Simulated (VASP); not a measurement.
# SiGe3 (R3m) in VASP: relaxation of cell and atoms with PBE

Aim: the relaxation of cell and atoms of SiGe3 with PBE.

Everything below comes from runs of VASP 6.6.1. Logs are shortened: lines on timing, memory, paths and dates and some standing lists are left out, and cuts for length are marked.

### Step 1. The cell of the first run

The structure is trigonal, space group R3m (No. 160). Conventional cell: a = 4.019 Å, b = 4.019 Å, c = 19.642 Å, α = 90.00°, β = 90.00°, γ = 120.00°. Si (site symmetry 3m) has 4 Ge at 2.42 to 2.45 Å within 3.2 Å. Ge (site symmetry 3m) has 1 Si at 2.42 Å and 3 Ge at 2.47 Å within 3.2 Å. Ge (site symmetry 3m) has 4 Ge at 2.47 to 2.49 Å within 3.3 Å. Ge (site symmetry 3m) has 3 Si at 2.45 Å and 1 Ge at 2.49 Å within 3.2 Å.

### Step 2. Relaxation of cell and atoms, PBE

Input file INCAR:

```
SYSTEM = SiGe3
PREC = Accurate ; ENCUT = 500
EDIFF = 1E-7 ; ISMEAR = 0
SIGMA = 0.01 ; LREAL = .FALSE.
LASPH = .TRUE. ; NELM = 120
ALGO = Normal ; ISIF = 3
LWAVE = .FALSE. ; LCHARG = .FALSE.
GGA = PE ; IBRION = 2
NSW = 100 ; EDIFFG = -0.01
GGA_COMPAT = .FALSE. ; NELMIN = 4
```

Input file KPOINTS:

```
Automatic mesh
0
G
  12 12 12
  0 0 0
```

Input file POSCAR:

```
SiGe3
1.0
    2.0094691968      1.1601675817      6.5474270343
   -2.0094691968      1.1601675817      6.5474270343
    0.0000000000     -2.3203351634      6.5474270343
Si Ge
1 3
Direct
    0.0000976283      0.0000976283      0.0000976283
    0.1234342460      0.1234342460      0.1234342460
    0.4997863231      0.4997863231      0.4997863231
    0.6266818026      0.6266818026      0.6266818026
```

Potentials or basis: VASP PAW PBE potentials, release 64 (Si, Ge_d).

Run with:

```bash
> cat potpaw_PBE.64/Si/POTCAR potpaw_PBE.64/Ge_d/POTCAR > POTCAR
> mpirun -np 1 vasp_std > vasp.out
```

OUTCAR:

```text
SYSTEM = SiGe3
   PREC = Accurate
   ENCUT = 500
   EDIFF = 1E-7
   ISMEAR = 0
   LREAL = .FALSE.
   LASPH = .TRUE.
   NELM = 120
   ISIF = 3
   GGA = PE
   IBRION = 2
   NSW = 100
   EDIFFG = -0.01
   NELMIN = 4

 ion  position               nearest neighbor table
   1  0.000  0.000  0.000-   2 2.42   4 2.45   4 2.45   4 2.45
   2  0.123  0.123  0.123-   1 2.42   3 2.47   3 2.47   3 2.47
   3  0.500  0.500  0.500-   2 2.47   2 2.47   2 2.47   4 2.49
   4  0.627  0.627  0.627-   1 2.45   1 2.45   1 2.45   3 2.49

  LATTYP: Found a trigonal (rhomboedric) cell.
 ALAT       =     6.9464203760
 COS(alpha) =     0.8326327122

  Lattice vectors:

 A1 = (   2.0094691968,   1.1601675817,   6.5474270343)
 A2 = (  -2.0094691968,   1.1601675817,   6.5474270343)
 A3 = (   0.0000000000,  -2.3203351634,   6.5474270343)

Analysis of symmetry for initial positions (statically):
=====================================================================
 Subroutine PRICEL returns:
 Original cell was already a primitive cell.

 Routine SETGRP: Setting up the symmetry group for a
 trigonal (rhombohedral) supercell.

 Subroutine GETGRP returns: Found  6 space group operations
 (whereof  6 operations were pure point group operations)
 out of a pool of 12 trial point group operations.

The static configuration has the point symmetry C_3v.

Analysis of symmetry for dynamics (positions and initial velocities):
=====================================================================
 Subroutine PRICEL returns:
 Original cell was already a primitive cell.

 Routine SETGRP: Setting up the symmetry group for a
 trigonal (rhombohedral) supercell.

 Subroutine GETGRP returns: Found  6 space group operations
 (whereof  6 operations were pure point group operations)
 out of a pool of 12 trial point group operations.

The dynamic configuration has the point symmetry C_3v.

 Subroutine INISYM returns: Found  6 space group operations
 (whereof  6 operations are pure point group operations),
 and found     1 'primitive' translations

----------------------------------------------------------------------------------------

                                     Primitive cell

  volume of cell :      91.5849

  direct lattice vectors                    reciprocal lattice vectors
     2.009469197  1.160167582  6.547427034     0.248821928  0.143657407  0.050910584
    -2.009469197  1.160167582  6.547427034    -0.248821928  0.143657407  0.050910584
     0.000000000 -2.320335163  6.547427034     0.000000000 -0.287314814  0.050910584

  length of vectors
     6.946420376  6.946420376  6.946420376     0.291790490  0.291790490  0.291790490

  position of ions in fractional coordinates (direct lattice)
     0.000097628  0.000097628  0.000097628
     0.123434246  0.123434246  0.123434246
     0.499786323  0.499786323  0.499786323
     0.626681803  0.626681803  0.626681803

  ion indices of the primitive-cell ions
   primitive index   ion index
                 1           1
                 2           2
                 3           3
                 4           4

----------------------------------------------------------------------------------------

 KPOINTS: Automatic mesh

Automatic generation of k-mesh.
 Grid dimensions read from file:
 generate k-points for:   12   12   12

 Generating k-lattice:

  Cartesian coordinates                     Fractional coordinates (reciprocal lattice)
     0.020735161  0.011971451  0.004242549     0.083333333 -0.000000000  0.000000000
    -0.020735161  0.011971451  0.004242549    -0.000000000  0.083333333  0.000000000
     0.000000000 -0.023942901  0.004242549     0.000000000  0.000000000  0.083333333

  Length of vectors
     0.024315874  0.024315874  0.024315874

  Shift w.r.t. Gamma in fractional coordinates (k-lattice)
     0.000000000  0.000000000  0.000000000

 Subroutine IBZKPT returns following result:
 ===========================================

 Found    189 irreducible k-points:

 Following reciprocal coordinates:
            Coordinates               Weight
  0.000000  0.000000  0.000000      1.000000
  0.083333 -0.000000 -0.000000      6.000000
  0.166667 -0.000000 -0.000000      6.000000
  0.250000  0.000000 -0.000000      6.000000
  0.333333 -0.000000  0.000000      6.000000
  0.416667  0.000000 -0.000000      6.000000
[... 16 lines left out ...]
  0.500000  0.166667  0.000000     12.000000
 -0.416667  0.166667  0.000000     12.000000
 [... further k-points ...]
   k-points           NKPTS =    189   k-points in BZ     NKDIM =    189   number of bands    NBANDS=     27
   number of dos      NEDOS =    301   number of ions     NIONS =      4
   total plane-waves  NPLWV = 157464
   dimension x,y,z NGX =    54 NGY =   54 NGZ =   54
   dimension x,y,z NGXF=   108 NGYF=  108 NGZF=  108
   ions per type =               1   3
   NGX,Y,Z   is equivalent  to a cutoff of  12.92, 12.92, 12.92 a.u.
   NGXF,Y,Z  is equivalent  to a cutoff of  25.85, 25.85, 25.85 a.u.
 SYSTEM =  SiGe3
   PREC   = accura    normal or accurate (medium, high low for compatibility)
   ISTART =      0    job   : 0-new  1-cont  2-samecut
   ICHARG =      2    charge: 1-file 2-atom 10-const
   ISPIN  =      1    spin polarized calculation?
   LNONCOLLINEAR =      F non collinear calculations
   LSORBIT =      F    spin-orbit coupling
   LASPH  =      T    aspherical Exc in radial PAW
   ENCUT  =  500.0 eV  36.75 Ry    6.06 a.u.  12.66 12.66 12.66*2*pi/ulx,y,z
   NELM   =    120;   NELMIN=  4; NELMDL= -5     # of ELM steps
   EDIFF  = 0.1E-06   stopping-criterion for ELM
   LREAL  =      F    real-space projection
   EDIFFG = -.1E-01   stopping-criterion for IOM
   NSW    =    100    number of steps for IOM
   IBRION =      2    ionic relax: 0-MD 1-quasi-New 2-CG
   NFREE  =      1    steps in history (QN), initial steepest desc. (CG)
   ISIF   =      3    stress and relaxation
   ISYM   =      2    0-nonsym 1-usesym 2-fastsym
   POTIM  = 0.5000    time-step for ionic-motion
   TEBEG  =    0.0;   TEEND  =   0.0 temperature during run
   PSTRESS=    0.0 pullay stress
   NELECT =      46.0000    total number of electrons
   NUPDOWN=      -1.0000    fix difference up-down
   EMIN   =  10.00;   EMAX   =-10.00  energy-range for DOS
   EFERMI =   0.00;   METHOD = LEGACY
   ISMEAR =     0;   SIGMA  =   0.01  broadening in eV -4-tet -1-fermi 0-gaus
   EFERMI_NEDOS =   21; number of points for ismear=-14 and -15
   IALGO  =     38    algorithm
   IMIX   =      4    mixing-type and parameters
     AMIX     =   0.40;   BMIX     =  1.00
     AMIX_MAG =   1.60;   BMIX_MAG =  1.00
  volume/ion in A,a.u.               =      22.90       154.51
  Fermi-wavevector in a.u.,A,eV,Ry     =   1.301326  2.459150 23.040778  1.693449
  Thomas-Fermi vector in A             =   2.432467
   LORBIT       =      0    0 simple, 1 ext, 2 COOP (PROOUT), +10 PAW based schemes
   GGA     = PE    functional components
   LHFCALC =     F    Hartree Fock is set to
   AEXX    =    0.0000 exact exchange contribution
   IVDW    =     0    specifies the selected vdW correction
   LEPSILON=     F    determine dielectric tensor
   LRPA    =     F    only Hartree local field effects (RPA)
 conjugate gradient relaxation of ions
 non-spin polarized calculation
 Gauss-broadening in eV      SIGMA  =   0.01
  energy-cutoff  :      500.00
  volume of cell :       91.58
 maximum number of plane-waves:      2375
 NGX is ok and might be reduce to    54

--------------------------------------- Ionic step        1  -------------------------------------------

 number of electron      46.0000014 magnetization

 Free energy of the ion-electron system (eV)
  ---------------------------------------------------
  ext. energy  EPLUGINS =         0.00000000
  ---------------------------------------------------
  free energy    TOTEN  =       -18.91052814 eV

  energy without entropy =      -18.91052814  energy(sigma->0) =      -18.91052814

------------------------ aborting loop because EDIFF is reached ----------------------------------------

  FORCE on cell =-STRESS in cart. coord.  units (eV):
  Direction    XX          YY          ZZ          XY          YZ          ZX
  --------------------------------------------------------------------------------------
  -------------------------------------------------------------------------------------
  Total       -0.1503402     -0.1503402      0.0122749      0.0000000      0.0000000      0.0000000
  in kB       -2.6300362     -2.6300362      0.2147355      0.0000000      0.0000000      0.0000000
  external PRESSURE =      -1.6817790 kB  Pullay stress =       0.0000000 kB
[... 99 lines left out ...]
  energy  without entropy=      -18.9108778031  energy(sigma->0) =      -18.91087780

--------------------------------------- Ionic step        4  -------------------------------------------

 number of electron      46.0000014 magnetization

 Free energy of the ion-electron system (eV)
  ---------------------------------------------------
  ext. energy  EPLUGINS =         0.00000000
  ---------------------------------------------------
  free energy    TOTEN  =       -18.91094876 eV

  energy without entropy =      -18.91094876  energy(sigma->0) =      -18.91094876

 E-fermi :   4.8869     XC(G=0):  -9.6414

 val. band max:        4.8468374141   @ k =   0.0000   0.0000   0.0000
 cond. band min:       5.0796730904   @ k =   0.0000   0.0000   0.0000
 fundamental gap:      0.2328356762
 Fermi energy:         4.8869470750

 k-point     1 :       0.0000    0.0000    0.0000
  band No.  band energies     occupation
      1     -19.8018      2.00000
      2     -19.8011      2.00000
      3     -19.8011      2.00000
      4     -19.7403      2.00000
      5     -19.7403      2.00000
      6     -19.6973      2.00000
[... 709 lines left out ...]
     26       8.4051      0.00000
     27       8.4889      0.00000

 [... further k-points ...]

------------------------ aborting loop because EDIFF is reached ----------------------------------------

  FORCE on cell =-STRESS in cart. coord.  units (eV):
  Direction    XX          YY          ZZ          XY          YZ          ZX
  --------------------------------------------------------------------------------------
  -------------------------------------------------------------------------------------
  Total        0.0241840      0.0241840      0.0248968      0.0000000      0.0000000      0.0000000
  in kB        0.4244049      0.4244049      0.4369146      0.0000000      0.0000000      0.0000000
  external PRESSURE =       0.4285748 kB  Pullay stress =       0.0000000 kB
[... 19 lines left out ...]
  FREE ENERGIE OF THE ION-ELECTRON SYSTEM (eV)
  ---------------------------------------------------
  free  energy   TOTEN  =       -18.9109487635 eV

  energy  without entropy=      -18.9109487635  energy(sigma->0) =      -18.91094876

 reached required accuracy - stopping structural energy minimisation
```

It took 63 min on 1 thread of Oxide Virtual Turin-like, shared host; peak memory 0.63 GiB.

What came out:

* Free energy: -18.9109 eV
* Relaxed volume: 22.82 Å³/atom
* Relaxed cell: a = 6.948 Å, b = 6.948 Å, c = 6.948 Å, α = 33.56°, β = 33.56°, γ = 33.56°
* Space group after relaxing (to 0.1 Å): R3m (No. 160)
* Energy gained by relaxing: 0.1 meV/atom
* Ionic steps: 4
* Pressure after relaxing: 0.0 GPa
* Band gap on the k mesh: 0.23 eV

The path:
| step | energy change (eV) | largest force (eV/Å) | pressure (GPa) | volume (Å³) |
| --- | --- | --- | --- | --- |
| 1 | 0.0000 | 0.0389 | -0.17 | 91.58 |
| 2 | -0.0004 | 0.0320 | 0.04 | 91.27 |
| 3 | -0.0003 | 0.0317 | 0.06 | 91.26 |
| 4 | -0.0004 | 0.0012 | 0.04 | 91.30 |

Final structure:
```
Si Ge
1.0
     2.00578    1.15804    6.55092
    -2.00578    1.15804    6.55092
     0.00000   -2.31607    6.55092
Si Ge
1 3
Direct
  0.00000 0.00000 0.00000
  0.12327 0.12327 0.12327
  0.49999 0.49999 0.49999
  0.62674 0.62674 0.62674
```

A k mesh can miss the band edges.
